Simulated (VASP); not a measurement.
# W in VASP: notebook

Runs on W. Level: LDA. Tasks: single point.

Everything below comes from runs of VASP 6.6.1. Logs are shortened: lines on timing, memory, paths and dates and some standing lists are left out, and cuts for length are marked.

### 1 The cell of the first run

The cell holds a slab with vacuum, 2 atoms: a = 2.715 Å, b = 2.715 Å, c = 9.041 Å, α = 90.00°, β = 90.00°, γ = 109.47°.

### 2 Single point, LDA

The input, INCAR:

```
PREC = Accurate
ENCUT = 400
EDIFF = 1E-6
ISMEAR = -1
SIGMA = 0.1
LREAL = F
LASPH = T
NELM = 120
ALGO = Normal
ISIF = 2
LWAVE = F
LCHARG = F
LDIPOL = T
IDIPOL = 3
DIPOL = 0.5 0.5 0.500
NBANDS = 21
GGA_COMPAT = F
NELMDL = -8
```

The input, KPOINTS:

```
Automatic mesh
0
Gamma
  14 14 1
```

The input, POSCAR:

```
W
1.0
    2.7149357195      0.0000000000      0.0000000000
   -0.9049785732      2.5596659437      0.0000000000
    0.0000000000      0.0000000000      9.0412000000
W
2
Direct
    0.2500000000      0.2500000000      0.3871163508
    0.7500000000      0.7500000000      0.6128836492
```

Potentials or basis: VASP PAW LDA potentials, release 64 (W_sv).

Command:

```bash
$ cat potpaw_LDA.64/W_sv/POTCAR > POTCAR
$ mpirun -np 1 vasp_std > vasp.out
```

OUTCAR:

```text
PREC = Accurate
   ENCUT = 400
   EDIFF = 1E-6
   ISMEAR = -1
   LREAL = F
   LASPH = T
   NELM = 120
   ISIF = 2
   NELMDL = -8

 ion  position               nearest neighbor table
   1  0.250  0.250  0.387-   2 2.57   2 2.57   2 3.01   2 3.01
   2  0.750  0.750  0.613-   1 2.57   1 2.57   1 3.01   1 3.01

  LATTYP: Found a base centered orthorhombic cell.
 ALAT       =     3.1349377370
 B/A-ratio  =     1.4142135624
 C/A-ratio  =     2.8840126212

  Lattice vectors:

 A1 = (   2.7149357195,   0.0000000000,   0.0000000000)
 A2 = (  -0.9049785732,   2.5596659437,   0.0000000000)
 A3 = (   0.0000000000,   0.0000000000,   9.0412000000)

Analysis of symmetry for initial positions (statically):
=====================================================================
 Subroutine PRICEL returns:
 Original cell was already a primitive cell.

 Routine SETGRP: Setting up the symmetry group for a
 base centered orthorhombic supercell.

 Subroutine GETGRP returns: Found  8 space group operations
 (whereof  4 operations were pure point group operations)
 out of a pool of  8 trial point group operations.

The static configuration has the point symmetry C_2h.
 The point group associated with its full space group is D_2h.

Analysis of symmetry for dynamics (positions and initial velocities):
=====================================================================
 Subroutine PRICEL returns:
 Original cell was already a primitive cell.

 Routine SETGRP: Setting up the symmetry group for a
 base centered orthorhombic supercell.

 Subroutine GETGRP returns: Found  8 space group operations
 (whereof  4 operations were pure point group operations)
 out of a pool of  8 trial point group operations.

The dynamic configuration has the point symmetry C_2h.
 The point group associated with its full space group is D_2h.

 Subroutine INISYM returns: Found  8 space group operations
 (whereof  4 operations are pure point group operations),
 and found     1 'primitive' translations

----------------------------------------------------------------------------------------

                                     Primitive cell

  volume of cell :      62.8303

  direct lattice vectors                    reciprocal lattice vectors
     2.714935720  0.000000000  0.000000000     0.368332846  0.130225327  0.000000000
    -0.904978573  2.559665944  0.000000000     0.000000000  0.390675980  0.000000000
     0.000000000  0.000000000  9.041200000     0.000000000  0.000000000  0.110604787

  length of vectors
     2.714935720  2.714935720  9.041200000     0.390675980  0.390675980  0.110604787

  position of ions in fractional coordinates (direct lattice)
     0.250000000  0.250000000  0.387116351
     0.750000000  0.750000000  0.612883649

  ion indices of the primitive-cell ions
   primitive index   ion index
                 1           1
                 2           2

----------------------------------------------------------------------------------------

 KPOINTS: Automatic mesh

Automatic generation of k-mesh.
 Grid dimensions read from file:
 generate k-points for:   14   14    1

 Generating k-lattice:

  Cartesian coordinates                     Fractional coordinates (reciprocal lattice)
     0.026309489  0.009301809  0.000000000     0.071428571  0.000000000  0.000000000
     0.000000000  0.027905427  0.000000000     0.000000000  0.071428571  0.000000000
     0.000000000  0.000000000  0.110604787     0.000000000  0.000000000  1.000000000

  Length of vectors
     0.027905427  0.027905427  0.110604787

  Shift w.r.t. Gamma in fractional coordinates (k-lattice)
     0.000000000  0.000000000  0.000000000

 Subroutine IBZKPT returns following result:
 ===========================================

 Found     57 irreducible k-points:

 Following reciprocal coordinates:
            Coordinates               Weight
  0.000000  0.000000  0.000000      1.000000
  0.071429  0.000000  0.000000      4.000000
  0.142857  0.000000  0.000000      4.000000
  0.214286  0.000000  0.000000      4.000000
  0.285714  0.000000  0.000000      4.000000
  0.357143  0.000000  0.000000      4.000000
[... 16 lines left out ...]
  0.214286  0.142857  0.000000      4.000000
  0.285714  0.142857  0.000000      4.000000
 [... further k-points ...]
   k-points           NKPTS =     57   k-points in BZ     NKDIM =     57   number of bands    NBANDS=     21
   number of dos      NEDOS =    301   number of ions     NIONS =      2
   total plane-waves  NPLWV =  19440
   dimension x,y,z NGX =    18 NGY =   18 NGZ =   60
   dimension x,y,z NGXF=    36 NGYF=   36 NGZF=  120
   ions per type =               2
   NGX,Y,Z   is equivalent  to a cutoff of  11.02, 11.02, 11.03 a.u.
   NGXF,Y,Z  is equivalent  to a cutoff of  22.04, 22.04, 22.07 a.u.
 SYSTEM =  unknown system
   PREC   = accura    normal or accurate (medium, high low for compatibility)
   ISTART =      0    job   : 0-new  1-cont  2-samecut
   ICHARG =      2    charge: 1-file 2-atom 10-const
   ISPIN  =      1    spin polarized calculation?
   LNONCOLLINEAR =      F non collinear calculations
   LSORBIT =      F    spin-orbit coupling
   LASPH  =      T    aspherical Exc in radial PAW
   ENCUT  =  400.0 eV  29.40 Ry    5.42 a.u.   4.43  4.43 14.74*2*pi/ulx,y,z
   NELM   =    120;   NELMIN=  2; NELMDL= -8     # of ELM steps
   EDIFF  = 0.1E-05   stopping-criterion for ELM
   LREAL  =      F    real-space projection
   EDIFFG = 0.1E-04   stopping-criterion for IOM
   NSW    =      0    number of steps for IOM
   IBRION =     -1    ionic relax: 0-MD 1-quasi-New 2-CG
   NFREE  =      0    steps in history (QN), initial steepest desc. (CG)
   ISIF   =      2    stress and relaxation
   ISYM   =      2    0-nonsym 1-usesym 2-fastsym
   POTIM  = 0.5000    time-step for ionic-motion
   TEBEG  =    0.0;   TEEND  =   0.0 temperature during run
   PSTRESS=    0.0 pullay stress
   NELECT =      28.0000    total number of electrons
   NUPDOWN=      -1.0000    fix difference up-down
   EMIN   =  10.00;   EMAX   =-10.00  energy-range for DOS
   EFERMI =   0.00;   METHOD = LEGACY
   ISMEAR =    -1;   SIGMA  =   0.10  broadening in eV -4-tet -1-fermi 0-gaus
   EFERMI_NEDOS =   21; number of points for ismear=-14 and -15
   IALGO  =     38    algorithm
   IMIX   =      4    mixing-type and parameters
     AMIX     =   0.40;   BMIX     =  1.00
     AMIX_MAG =   1.60;   BMIX_MAG =  1.00
  volume/ion in A,a.u.               =      31.42       212.00
  Fermi-wavevector in a.u.,A,eV,Ry     =   1.250464  2.363034 21.274890  1.563660
  Thomas-Fermi vector in A             =   2.384457
   LORBIT       =      0    0 simple, 1 ext, 2 COOP (PROOUT), +10 PAW based schemes
   GGA     = CA    functional components
   LHFCALC =     F    Hartree Fock is set to
   AEXX    =    0.0000 exact exchange contribution
   IVDW    =     0    specifies the selected vdW correction
   LEPSILON=     F    determine dielectric tensor
   LRPA    =     F    only Hartree local field effects (RPA)
 non-spin polarized calculation
  energy-cutoff  :      400.00
  volume of cell :       62.83
 maximum number of plane-waves:      1171
 NGX is ok and might be reduce to    18

 number of electron      28.0000006 magnetization

 dipolmoment           0.000000      0.000000      0.000000 electrons x Angstroem

 Free energy of the ion-electron system (eV)
  ---------------------------------------------------
  ext. energy  EPLUGINS =         0.00000000
  ---------------------------------------------------
  free energy    TOTEN  =       -25.21633068 eV

  energy without entropy =      -25.14650991  energy(sigma->0) =      -25.18142030

 E-fermi :   3.3298     XC(G=0):  -8.7971

 val. band max:        3.3175653136   @ k =  -0.1429   0.0714   0.0000
 cond. band min:       3.3300473847   @ k =   0.1429   0.0714   0.0000
 fundamental gap:      0.0124820711
 Fermi energy:         3.3298137567

 k-point     1 :       0.0000    0.0000    0.0000
  band No.  band energies     occupation
      1     -70.1416      2.00000
      2     -69.9937      2.00000
      3     -35.2081      2.00000
      4     -34.3348      2.00000
      5     -34.1606      2.00000
      6     -33.9021      2.00000
[... 13 lines left out ...]
     20       6.5325      0.00000
     21       8.3159      0.00000

 k-point     2 :       0.0714    0.0000    0.0000
  band No.  band energies     occupation
      1     -70.1359      2.00000
      2     -69.9917      2.00000
      3     -35.1970      2.00000
      4     -34.3958      2.00000
      5     -34.1287      2.00000
      6     -33.9360      2.00000
[... 13 lines left out ...]
     20       6.7123      0.00000
     21       8.1940      0.00000

 k-point     3 :       0.1429    0.0000    0.0000
  band No.  band energies     occupation
      1     -70.1197      2.00000
      2     -69.9863      2.00000
      3     -35.1676      2.00000
      4     -34.5322      2.00000
      5     -34.0856      2.00000
      6     -34.0670      2.00000
[... 13 lines left out ...]
     20       6.9140      0.00000
     21       8.2228      0.00000
[... 457 lines left out ...]
 k-point    23 :       0.2143    0.1429    0.0000
  band No.  band energies     occupation
      1     -70.0576      2.00000
      2     -69.9828      2.00000
      3     -35.0936      2.00000
      4     -34.8499      2.00000
      5     -34.2420      2.00000
      6     -34.2405      2.00000
[... 13 lines left out ...]
     20       7.4557      0.00000
     21       9.1412      0.00000

 k-point    24 :       0.2857    0.1429    0.0000
  band No.  band energies     occupation
      1     -70.0267      2.00000
      2     -69.9806      2.00000
      3     -35.0989      2.00000
      4     -34.9810      2.00000
      5     -34.3618      2.00000
      6     -34.3614      2.00000
[... 13 lines left out ...]
     20       8.0677      0.00000
     21       9.8667      0.00000

 [... further k-points ...]

------------------------ aborting loop because EDIFF is reached ----------------------------------------

 vacuum level on the upper side and lower side of the slab       (xc-potential included)        -2.086        -2.086

  FORCE on cell =-STRESS in cart. coord.  units (eV):
  Direction    XX          YY          ZZ          XY          YZ          ZX
  --------------------------------------------------------------------------------------
  -------------------------------------------------------------------------------------
  Total       -1.8073728     -2.6227116      0.2225153     -1.1530632      0.0000000      0.0000000
  in kB      -46.0881634    -66.8793746      5.6741591    -29.4032129      0.0000000      0.0000000
  external PRESSURE =     -35.7644596 kB  Pullay stress =       0.0000000 kB

 VOLUME and BASIS-vectors are now :
 -----------------------------------------------------------------------------
  energy-cutoff  :      400.00
  volume of cell :       62.83
      direct lattice vectors                 reciprocal lattice vectors
     2.714935720  0.000000000  0.000000000     0.368332846  0.130225327  0.000000000
    -0.904978573  2.559665944  0.000000000     0.000000000  0.390675980  0.000000000
     0.000000000  0.000000000  9.041200000     0.000000000  0.000000000  0.110604787

 POSITION                                       TOTAL-FORCE (eV/Angst)
 -----------------------------------------------------------------------------------
      0.45249      0.63992      3.50000         0.000000      0.000000     -0.135937
      1.35747      1.91975      5.54120        -0.000000     -0.000000      0.135937
 -----------------------------------------------------------------------------------
    total drift:                               -0.000000      0.000000     -0.000000

  FREE ENERGIE OF THE ION-ELECTRON SYSTEM (eV)
  ---------------------------------------------------
  free  energy   TOTEN  =       -25.2163306804 eV

  energy  without entropy=      -25.1465099132  energy(sigma->0) =      -25.18142030

 vacuum level on the upper side and lower side of the slab         6.186         6.186
```

Wall time 34 s (1 thread of Intel Xeon (Emerald Rapids), shared host); peak memory 0.16 GiB.

Results:

| Quantity | Value |
| --- | --- |
| Free energy | -25.2163 eV |
| Largest force | 0.136 eV/Å |
| Band gap on the k mesh | zero (bands 14 and 15 overlap by 2.19 eV) |

Forces on the atoms (eV/Å):
```
W    0.000  0.000 -0.136
W    0.000  0.000  0.136
```

Levels at points of the mesh, in eV from the Fermi level:
| k point | band 10 | band 11 | band 12 | band 13 | band 14 | band 15 | band 16 | band 17 | band 18 | band 19 |
| --- | --- | --- | --- | --- | --- | --- | --- | --- | --- | --- |
| (0.00, 0.00, 0.00) | -6.02 | -3.14 | -1.33 | -1.25 | -1.02 | -0.02 | 0.91 | 2.10 | 2.55 | 2.69 |
| (0.50, 0.00, 0.00) | -5.13 | -2.79 | -2.79 | 0.09 | 0.09 | 2.31 | 2.31 | 3.41 | 3.41 | 4.44 |
| (0.50, 0.50, 0.00) | -5.03 | -4.70 | -2.27 | -0.21 | 1.69 | 2.53 | 3.11 | 3.14 | 5.75 | 6.61 |

Caveat: spin-orbit coupling is left out, which moves the levels of the heavy elements.

### 3 Single point, LDA

The input, INCAR:

```
SYSTEM = W
  PREC = Accurate
  ENCUT = 400
  EDIFF = 1E-6
  ISMEAR = -1
  SIGMA = 0.1
  LREAL = .False.
  LASPH = .True.
  NELM = 120
  ALGO = Normal
  ISIF = 2
  LWAVE = .False.
  LCHARG = .False.
  LDIPOL = .True.
  IDIPOL = 3
  DIPOL = 0.5 0.5 0.500
  GGA = CA
  NBANDS = 21
  GGA_COMPAT = .False.
  NELMDL = -8
```

The input, KPOINTS:

```
Automatic mesh
0
Gamma
  14 14 1
  0 0 0
```

POSCAR is that of step 2.

Potentials or basis: VASP PAW LDA potentials, release 64 (W_sv).

Command:

```bash
$ cat potpaw_LDA.64/W_sv/POTCAR > POTCAR
$ mpirun -np 1 vasp_std > vasp.out
```

It took 73 s on 1 thread of Intel Xeon 8481C, shared host; peak memory 0.16 GiB.

It converged, with:

| Property | Result |
| --- | --- |
| Free energy | -25.2163 eV |
| Largest force | 0.136 eV/Å |
| Band gap on the k mesh | zero (bands 14 and 15 overlap by 2.19 eV) |

Forces in eV/Å, atoms in the order of the input:
```
W    0.000  0.000 -0.136
W    0.000  0.000  0.136
```

Levels at points of the mesh, in eV from the Fermi level:
```tsv
k point	band 10	band 11	band 12	band 13	band 14	band 15	band 16	band 17	band 18	band 19
(0.00, 0.00, 0.00)	-6.02	-3.14	-1.33	-1.25	-1.02	-0.02	0.91	2.10	2.55	2.69
(0.50, 0.00, 0.00)	-5.13	-2.79	-2.79	0.09	0.09	2.31	2.31	3.41	3.41	4.44
(0.50, 0.50, 0.00)	-5.03	-4.70	-2.27	-0.21	1.69	2.53	3.11	3.14	5.75	6.61
```

Caveat: spin-orbit coupling is left out, which moves the levels of the heavy elements.
